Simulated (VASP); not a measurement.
Here is a VASP 6.6.1 calculation.

The input INCAR:

```
SYSTEM = AlN
ALGO     = Normal         ! electronic algorithm
EDIFF    = 1E-7           ! SCF threshold, eV
ENCUT    = 520            ! plane-wave cutoff, eV
GGA      = PE             ! functional
ISIF     = 2              ! what is computed and relaxed
ISMEAR   = 0              ! smearing method
LASPH    = .True.         ! aspherical terms in the spheres
LCHARG   = .False.        ! write CHGCAR
LREAL    = .False.        ! projectors in reciprocal space
LWAVE    = .False.        ! write WAVECAR
NBANDS   = 16             ! bands
NELM     = 60             ! most SCF steps
PREC     = Accurate       ! precision mode
SIGMA    = 0.05           ! smearing width, eV
```

KPOINTS

```
k-points
0
Gamma
  12 12 6
  0 0 0
```

POSCAR

```
AlN
1.0
    3.1302395629      0.0000000000      0.0000000000
   -1.5651197815      2.7108669814      0.0000000000
    0.0000000000      0.0000000000      5.0179796548
Al N
2 2
Direct
    0.3333333333      0.6666666667      0.0017287175
    0.6666666667      0.3333333333      0.5017287175
    0.5114914342      0.7970874483      0.3832712825
    0.6666666667      0.3333333333      0.8832712825
```

Potentials or basis: VASP PAW PBE potentials, release 64 (Al, N).

Launch:

```bash
$ cat potpaw_PBE.64/Al/POTCAR potpaw_PBE.64/N/POTCAR > POTCAR
$ mpirun -np 1 vasp_std > vasp.out
```

Question: Estimate the largest force.

Answer: 7.640 eV/Å.

Question: Predict the band gap on the k mesh.

Answer: 3.07 eV.

Question: Estimate the pressure.

Answer: 11.0 GPa.

Forces on the atoms (eV/Å):
```
Al   0.552  0.531  0.384
Al  -0.420  6.247  2.659
N   -0.178 -7.037 -2.971
N    0.046  0.259 -0.073
```

Caveat: the cell differs from its parent crystal (atom 3 (N) moved +0.500 Å along Cartesian [1 1 0]); the stress differs along the axes, from -1 to 30 GPa; forces of over 1 eV/Å act on the atoms, so gaps and moduli don't describe the material at rest. A k mesh can miss the band edges.

Timing: the PBE single point behind this (4 atoms in its input) took 4.4 min (wall time) on one MPI rank of virtual AMD Turin. The host was shared, so the time is rough.
